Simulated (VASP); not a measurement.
# SmH3 (P6_3/mmc) in VASP: single point with PBE

Aim: the single point of SmH3 with PBE.

Program: VASP 6.6.1. These are calculated values, not measurements. Logs are shortened: lines on timing, memory, paths and dates and some standing lists are left out, and cuts for length are marked.

**1. The cell of the first run**

Symmetry: P6_3/mmc, No. 194, hexagonal system. The conventional cell has a = 5.315 Å, b = 5.315 Å, c = 4.160 Å, α = 90.00°, β = 90.00°, γ = 120.00°. Sm (site symmetry -6m2) has 12 H at 2.57 to 2.66 Å within 3.4 Å. H (site symmetry mm2) has 4 Sm at 2.57 to 2.66 Å and 8 H at 2.60 to 2.69 Å within 3.4 Å.

The cell was built from a structure type or drawn by symmetry, and may not be a known phase.

**2. Single point, PBE**

INCAR

```
  PREC = Accurate
  ENCUT = 600
  EDIFF = 1E-6
  ISMEAR = 0
  SIGMA = 0.1
  LREAL = False
  LASPH = True
  NELM = 200
  ALGO = Normal
  ISIF = 2
  LWAVE = False
  LCHARG = False
  GGA = PE
  NBANDS = 29
  GGA_COMPAT = False
  LMAXMIX = 6
```

KPOINTS

```
regular mesh
0
Gamma
  6 6 4
```

POSCAR

```
SmH3
1.0
    5.3154008800      0.0000000000      0.0000000000
   -2.6577004400      4.6032721900      0.0000000000
    0.0000000000      0.0000000000      4.1598212100
Sm H
2 6
Direct
    0.3333333300      0.6666666700      0.7500000000
    0.6666666700      0.3333333300      0.2500000000
    0.1687322600      0.3374645100      0.2500000000
    0.6625354900      0.8312677400      0.2500000000
    0.1687322600      0.8312677400      0.2500000000
    0.8312677400      0.6625354900      0.7500000000
    0.3374645100      0.1687322600      0.7500000000
    0.8312677400      0.1687322600      0.7500000000
```

Potentials or basis: VASP PAW PBE potentials, release 64 (Sm, H).

Command:

```sh
$ cat potpaw_PBE.64/Sm/POTCAR potpaw_PBE.64/H/POTCAR > POTCAR
$ mpirun -np 1 vasp_std > vasp.out
```

OUTCAR:

```text
PREC = Accurate
   ENCUT = 600
   EDIFF = 1E-6
   ISMEAR = 0
   LREAL = False
   LASPH = True
   NELM = 200
   ISIF = 2
   GGA = PE

 ion  position               nearest neighbor table
   1  0.333  0.667  0.750-
   2  0.667  0.333  0.250-
   3  0.169  0.337  0.250-
   4  0.663  0.831  0.250-
   5  0.169  0.831  0.250-
   6  0.831  0.663  0.750-
   7  0.337  0.169  0.750-
   8  0.831  0.169  0.750-

  LATTYP: Found a hexagonal cell.
 ALAT       =     5.3154008800
 C/A-ratio  =     0.7825978330

  Lattice vectors:

 A1 = (   5.3154008800,   0.0000000000,   0.0000000000)
 A2 = (  -2.6577004400,   4.6032721900,   0.0000000000)
 A3 = (   0.0000000000,   0.0000000000,   4.1598212100)

Analysis of symmetry for initial positions (statically):
=====================================================================
 Subroutine PRICEL returns:
 Original cell was already a primitive cell.

 Routine SETGRP: Setting up the symmetry group for a
 hexagonal supercell.

 Subroutine GETGRP returns: Found 24 space group operations
 (whereof 12 operations were pure point group operations)
 out of a pool of 24 trial point group operations.

The static configuration has the point symmetry D_3d.
 The point group associated with its full space group is D_6h.

Analysis of symmetry for dynamics (positions and initial velocities):
=====================================================================
 Subroutine PRICEL returns:
 Original cell was already a primitive cell.

 Routine SETGRP: Setting up the symmetry group for a
 hexagonal supercell.

 Subroutine GETGRP returns: Found 24 space group operations
 (whereof 12 operations were pure point group operations)
 out of a pool of 24 trial point group operations.

The dynamic configuration has the point symmetry D_3d.
 The point group associated with its full space group is D_6h.

 Subroutine INISYM returns: Found 24 space group operations
 (whereof 12 operations are pure point group operations),
 and found     1 'primitive' translations

----------------------------------------------------------------------------------------

                                     Primitive cell

  volume of cell :     101.7835

  direct lattice vectors                    reciprocal lattice vectors
     5.315400880  0.000000000  0.000000000     0.188132565  0.108618387  0.000000000
    -2.657700440  4.603272190  0.000000000     0.000000000  0.217236774  0.000000000
     0.000000000  0.000000000  4.159821210     0.000000000  0.000000000  0.240394947

  length of vectors
     5.315400880  5.315400877  4.159821210     0.217236774  0.217236774  0.240394947

  position of ions in fractional coordinates (direct lattice)
     0.333333330  0.666666670  0.750000000
     0.666666670  0.333333330  0.250000000
     0.168732260  0.337464510  0.250000000
     0.662535490  0.831267740  0.250000000
     0.168732260  0.831267740  0.250000000
     0.831267740  0.662535490  0.750000000
     0.337464510  0.168732260  0.750000000
     0.831267740  0.168732260  0.750000000

  ion indices of the primitive-cell ions
   primitive index   ion index
                 1           1
                 2           2
                 3           3
                 4           4
                 5           5
                 6           6
                 7           7
                 8           8

----------------------------------------------------------------------------------------

 KPOINTS: regular mesh

Automatic generation of k-mesh.
 Grid dimensions read from file:
 generate k-points for:    6    6    4

 Generating k-lattice:

  Cartesian coordinates                     Fractional coordinates (reciprocal lattice)
     0.031355427  0.018103064  0.000000000     0.166666667  0.000000000  0.000000000
     0.000000000  0.036206129  0.000000000     0.000000000  0.166666667  0.000000000
     0.000000000  0.000000000  0.060098737     0.000000000  0.000000000  0.250000000

  Length of vectors
     0.036206129  0.036206129  0.060098737

  Shift w.r.t. Gamma in fractional coordinates (k-lattice)
     0.000000000  0.000000000  0.000000000

 Subroutine IBZKPT returns following result:
 ===========================================

 Found     21 irreducible k-points:

 Following reciprocal coordinates:
            Coordinates               Weight
  0.000000  0.000000  0.000000      1.000000
  0.166667  0.000000  0.000000      6.000000
  0.333333 -0.000000  0.000000      6.000000
  0.500000 -0.000000  0.000000      3.000000
  0.166667  0.166667  0.000000      6.000000
  0.333333  0.166667  0.000000     12.000000
[... 13 lines left out ...]
  0.333333  0.166667  0.500000     12.000000
  0.333333  0.333333  0.500000      2.000000
   k-points           NKPTS =     21   k-points in BZ     NKDIM =     21   number of bands    NBANDS=     29
   number of dos      NEDOS =    301   number of ions     NIONS =      8
   total plane-waves  NPLWV =  63504
   dimension x,y,z NGX =    42 NGY =   42 NGZ =   36
   dimension x,y,z NGXF=    84 NGYF=   84 NGZF=   72
   ions per type =               2   6
   NGX,Y,Z   is equivalent  to a cutoff of  13.14, 13.14, 14.39 a.u.
   NGXF,Y,Z  is equivalent  to a cutoff of  26.27, 26.27, 28.77 a.u.
 SYSTEM =  unknown system
   PREC   = accura    normal or accurate (medium, high low for compatibility)
   ISTART =      0    job   : 0-new  1-cont  2-samecut
   ICHARG =      2    charge: 1-file 2-atom 10-const
   ISPIN  =      1    spin polarized calculation?
   LNONCOLLINEAR =      F non collinear calculations
   LSORBIT =      F    spin-orbit coupling
   LASPH  =      T    aspherical Exc in radial PAW
   ENCUT  =  600.0 eV  44.10 Ry    6.64 a.u.  10.62 10.62  8.31*2*pi/ulx,y,z
   NELM   =    200;   NELMIN=  2; NELMDL= -5     # of ELM steps
   EDIFF  = 0.1E-05   stopping-criterion for ELM
   LREAL  =      F    real-space projection
   EDIFFG = 0.1E-04   stopping-criterion for IOM
   NSW    =      0    number of steps for IOM
   IBRION =     -1    ionic relax: 0-MD 1-quasi-New 2-CG
   NFREE  =      0    steps in history (QN), initial steepest desc. (CG)
   ISIF   =      2    stress and relaxation
   ISYM   =      2    0-nonsym 1-usesym 2-fastsym
   POTIM  = 0.5000    time-step for ionic-motion
   TEBEG  =    0.0;   TEEND  =   0.0 temperature during run
   PSTRESS=    0.0 pullay stress
   NELECT =      38.0000    total number of electrons
   NUPDOWN=      -1.0000    fix difference up-down
   EMIN   =  10.00;   EMAX   =-10.00  energy-range for DOS
   EFERMI =   0.00;   METHOD = LEGACY
   ISMEAR =     0;   SIGMA  =   0.10  broadening in eV -4-tet -1-fermi 0-gaus
   EFERMI_NEDOS =   21; number of points for ismear=-14 and -15
   IALGO  =     38    algorithm
   IMIX   =      4    mixing-type and parameters
     AMIX     =   0.40;   BMIX     =  1.00
     AMIX_MAG =   1.60;   BMIX_MAG =  1.00
  volume/ion in A,a.u.               =      12.72        85.86
  Fermi-wavevector in a.u.,A,eV,Ry     =   1.178809  2.227627 18.906541  1.389592
  Thomas-Fermi vector in A             =   2.315132
   LORBIT       =      0    0 simple, 1 ext, 2 COOP (PROOUT), +10 PAW based schemes
   GGA     = PE    functional components
   LHFCALC =     F    Hartree Fock is set to
   AEXX    =    0.0000 exact exchange contribution
   IVDW    =     0    specifies the selected vdW correction
   LEPSILON=     F    determine dielectric tensor
   LRPA    =     F    only Hartree local field effects (RPA)
 non-spin polarized calculation
 Gauss-broadening in eV      SIGMA  =   0.10
  energy-cutoff  :      600.00
  volume of cell :      101.78
 maximum number of plane-waves:      3425
   NGX = 21   NGY = 21   NGZ = 17

 number of electron      37.9999997 magnetization

 Free energy of the ion-electron system (eV)
  ---------------------------------------------------
  ext. energy  EPLUGINS =         0.00000000
  ---------------------------------------------------
  free energy    TOTEN  =       -31.11298863 eV

  energy without entropy =      -30.77878935  energy(sigma->0) =      -30.94588899

 E-fermi :   0.5417     XC(G=0):  -9.3036

 val. band max:        0.5414625112   @ k =   0.1667   0.1667   0.0000
 cond. band min:       0.5432849369   @ k =   0.1667   0.0000   0.0000
 fundamental gap:      0.0018224257
 Fermi energy:         0.5417141329

 k-point     1 :       0.0000    0.0000    0.0000
  band No.  band energies     occupation
      1     -38.7605      2.00000
      2     -38.6855      2.00000
      3     -18.4943      2.00000
      4     -18.4943      2.00000
      5     -18.3560      2.00000
      6     -18.1672      2.00000
[... 21 lines left out ...]
     28       1.1616      0.00000
     29       3.6210      0.00000

 k-point     2 :       0.1667    0.0000    0.0000
  band No.  band energies     occupation
      1     -38.7561      2.00000
      2     -38.6899      2.00000
      3     -18.5107      2.00000
      4     -18.4886      2.00000
      5     -18.3392      2.00000
      6     -18.1861      2.00000
[... 21 lines left out ...]
     28       1.2600      0.00000
     29       3.4282      0.00000

 k-point     3 :       0.3333   -0.0000    0.0000
  band No.  band energies     occupation
      1     -38.7445      2.00000
      2     -38.7012      2.00000
      3     -18.5400      2.00000
      4     -18.4751      2.00000
      5     -18.2957      2.00000
      6     -18.2257      2.00000
[... 21 lines left out ...]
     28       1.5838      0.00000
     29       3.1723      0.00000

 k-point     4 :       0.5000   -0.0000    0.0000
  band No.  band energies     occupation
      1     -38.7353      2.00000
      2     -38.7103      2.00000
      3     -18.5534      2.00000
      4     -18.4668      2.00000
      5     -18.2607      2.00000
      6     -18.2469      2.00000
[... 501 lines left out ...]
     28       0.8350      0.00003
     29       3.9069      0.00000

 k-point    20 :       0.3333    0.1667    0.5000
  band No.  band energies     occupation
      1     -38.7168      2.00000
      2     -38.7168      2.00000
      3     -18.5773      2.00000
      4     -18.5773      2.00000
      5     -18.3248      2.00000
      6     -18.3248      2.00000
[... 21 lines left out ...]
     28       0.8722      0.00000
     29       3.3597      0.00000

 k-point    21 :       0.3333    0.3333    0.5000
  band No.  band energies     occupation
      1     -38.7168      2.00000
      2     -38.7168      2.00000
      3     -18.5892      2.00000
      4     -18.5892      2.00000
      5     -18.3306      2.00000
      6     -18.3306      2.00000
[... 21 lines left out ...]
     28       0.8503      0.00001
     29       3.3518      0.00000

------------------------ aborting loop because EDIFF is reached ----------------------------------------

  FORCE on cell =-STRESS in cart. coord.  units (eV):
  Direction    XX          YY          ZZ          XY          YZ          ZX
  --------------------------------------------------------------------------------------
  -------------------------------------------------------------------------------------
  Total       -7.7705552     -7.7705551     -9.1561558      0.0000000      0.0000000      0.0000000
  in kB     -122.3165675   -122.3165673   -144.1273531      0.0000000      0.0000000      0.0000000
  external PRESSURE =    -129.5868293 kB  Pullay stress =       0.0000000 kB

 VOLUME and BASIS-vectors are now :
 -----------------------------------------------------------------------------
  energy-cutoff  :      600.00
  volume of cell :      101.78
      direct lattice vectors                 reciprocal lattice vectors
     5.315400880  0.000000000  0.000000000     0.188132565  0.108618387  0.000000000
    -2.657700440  4.603272190  0.000000000     0.000000000  0.217236774  0.000000000
     0.000000000  0.000000000  4.159821210     0.000000000  0.000000000  0.240394947

 POSITION                                       TOTAL-FORCE (eV/Angst)
 -----------------------------------------------------------------------------------
     -0.00000      3.06885      3.11987        -0.000000     -0.000000     -0.000000
      2.65770      1.53442      1.03996        -0.000000      0.000000     -0.000000
      0.00000      1.55344      1.03996         0.000000      0.645279     -0.000000
      1.31238      3.82655      1.03996        -0.558828     -0.322640     -0.000000
     -1.31238      3.82655      1.03996         0.558828     -0.322640      0.000000
      2.65770      3.04983      3.11987         0.000000     -0.645279     -0.000000
      1.34532      0.77672      3.11987         0.558828      0.322640     -0.000000
      3.97008      0.77672      3.11987        -0.558828      0.322640     -0.000000
 -----------------------------------------------------------------------------------
    total drift:                               -0.000013      0.000008     -0.000000

  FREE ENERGIE OF THE ION-ELECTRON SYSTEM (eV)
  ---------------------------------------------------
  free  energy   TOTEN  =       -31.1129886261 eV

  energy  without entropy=      -30.7787893521  energy(sigma->0) =      -30.94588899
```

It took 4.1 min on 1 thread of AMD EPYC 7R13 (Zen 3), shared host; peak memory 0.26 GiB.

What came out:

```
Free energy            : -31.1130 eV
Pressure               : -13.0 GPa
Largest force          : 0.645 eV/Å
Band gap on the k mesh : zero (bands 19 and 20 overlap by 0.02 eV)
```

Forces on the atoms (eV/Å):
```
Sm   0.000  0.000  0.000
Sm   0.000  0.000  0.000
H    0.000  0.645  0.000
H   -0.559 -0.323  0.000
H    0.559 -0.323  0.000
H    0.000 -0.645  0.000
H    0.559  0.323  0.000
H   -0.559  0.323  0.000
```

Caveat: the k points lie up to 0.38 Å⁻¹ apart; spin-orbit coupling is left out, which moves the levels of the heavy elements; semilocal functionals describe open f shells poorly, which spoils levels, moments and volumes. Spin polarisation is off, so any magnetic state and its effect on volume and gap are missing.
